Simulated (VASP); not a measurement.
Set up this calculation in VASP 6.6.1, as the native input.

```yaml
Task: single point
Functional: PBE-based screened hybrid with 30 % exact exchange
Potentials_or_basis: VASP PAW PBE potentials, release 64 (K_sv, F)
Cutoff: 520 eV
k_mesh: 4 × 4 × 4
Occupations: gaussian, width 0.01 eV
Spin: no spin polarisation
Dipole_correction: no
Grid_for_exact_exchange_PRECFOCK: Normal
Share_of_exact_exchange: 0.3
Further_INCAR_settings: ALGO = Normal; EDIFF = 1e-07; NBANDS = 15
Screening_parameter: 0.5 1/Å
```

The system is KF.

```xyz
2
Lattice="3.1789 0.0000 0.0000 0.0000 3.1789 0.0000 0.0000 0.0000 3.1789" Properties=species:S:1:pos:R:3 pbc="T T T"
K     0.0000    0.0000    0.0000
F     1.5894    1.5894    1.5894
```

One way to write it, as run:

POSCAR

```
KF
1.0
    3.1788706815      0.0000000000      0.0000000000
    0.0000000000      3.1788706815      0.0000000000
    0.0000000000      0.0000000000      3.1788706815
K F
1 1
Direct
    0.0000000000      0.0000000000      0.0000000000
    0.5000000000      0.5000000000      0.5000000000
```

INCAR.step1

```
SYSTEM = KF
PREC = Accurate ; ENCUT = 520
EDIFF = 1E-5 ; ISMEAR = 0
SIGMA = 0.01 ; LREAL = .FALSE.
LASPH = .TRUE. ; NELM = 80
ALGO = Normal ; ISIF = 2
LWAVE = .TRUE. ; LCHARG = .FALSE.
NBANDS = 15 ; GGA = PE
```

INCAR.step2

```
SYSTEM = KF
PREC = Accurate ; ENCUT = 520
EDIFF = 1E-7 ; ISMEAR = 0
SIGMA = 0.01 ; LREAL = .FALSE.
LASPH = .TRUE. ; NELM = 80
ALGO = Normal ; ISIF = 2
LWAVE = .FALSE. ; LCHARG = .FALSE.
GGA = PE ; LHFCALC = .TRUE.
AEXX = 0.3 ; HFSCREEN = 0.5
PRECFOCK = Normal ; NBANDS = 15
ISTART = 1
```

KPOINTS

```
Automatic mesh
0
G
  4 4 4
  0 0 0
```

Potentials or basis: VASP PAW PBE potentials, release 64 (K_sv, F).

Command:

```bash
$ cat potpaw_PBE.64/K_sv/POTCAR potpaw_PBE.64/F/POTCAR > POTCAR
$ cp INCAR.step1 INCAR
$ mpirun -np 1 vasp_std > vasp.out
$ cp INCAR.step2 INCAR
$ mpirun -np 1 vasp_std > vasp.out
```

It gave:

```yaml
Pressure: 1.5 GPa
Band_gap_on_the_k_mesh: 8.40 eV (least direct gap 8.43 eV)
```

Caveat: the k points lie up to 0.49 Å⁻¹ apart; the structure was generated, so it needn't be the stable form of KF; the PAW data sets were made with another functional, which shifts forces and pressure a little.

Run time: 3 min on 1 thread of AMD EPYC 7R13 Processor (Zen 3) (shared host), peak memory 0.21 GiB.
